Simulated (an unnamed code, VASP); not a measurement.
# In5Sb2As3 in VASP and in the unnamed code

```
CELL_PARAMETERS angstrom
8.86764 0.00000 0.15372
0.00000 2.92800 0.00000
-2.45047 0.00000 10.36116
ATOMIC_POSITIONS crystal
In 0.79177 0.26576 0.69233
In 0.62960 0.07922 0.92432
In 0.37040 0.07922 0.07568
In 0.20823 0.26576 0.30767
In 0.00000 0.94857 0.50000
Sb 0.32926 0.08022 0.70166
Sb 0.67074 0.08022 0.29834
As 0.50000 0.17403 0.50000
As 0.06708 0.13851 0.90652
As 0.93292 0.13851 0.09348
```

Alike in both runs: functional PBE; k mesh 2 × 6 × 2; occupations gaussian, width 0.1 eV; no spin polarisation.

The unnamed code relaxed the structure, and its values are those at the end. VASP's run is a single point on that final structure, the one shown.

|  | VASP | unnamed code |
| --- | --- | --- |
| version | VASP 6.6.1 | unnamed code |
| potentials or method | VASP PAW PBE potentials, release 64 (In_d, Sb, As) | scalar-relativistic, plane waves, PAW |
| plane-wave cutoff (eV) | 520 | 420 |
| valence electrons in the cell | 90 | 140 |

```tsv
	VASP	unnamed code	unnamed code less VASP
gap on the k mesh at the Fermi level (eV)	none	none	-
pressure (GPa)	0.0	0.0	-0.01
rms of the force components (eV/Å)	0.018	0.014	-0.0045
```

A gap of «none» marks a metal or a gap that the smearing closes. With one functional, cell and mesh, what is left measures potentials, basis and numerics. VASP's potentials hold 90 valence electrons a cell and the unnamed code's 140, so a difference there can come from the potentials and not from the codes.

The k mesh is coarse, so the values compare programs but aren't converged. Neither program's run includes spin-orbit coupling.

Time and hardware:

- unnamed code: 267 s of wall time on 4 threads of an Arm Neoverse N1, started by `dft run input.yaml --threads 4 --pin off --max-ram 8192MiB --backend cpu --events-out ev --progress --plain --runs-dir out`.

Each run was timed once on a shared host, so it is rough. The unnamed code's time covers its whole relaxation, of 15 steps. The unnamed code was a development build.
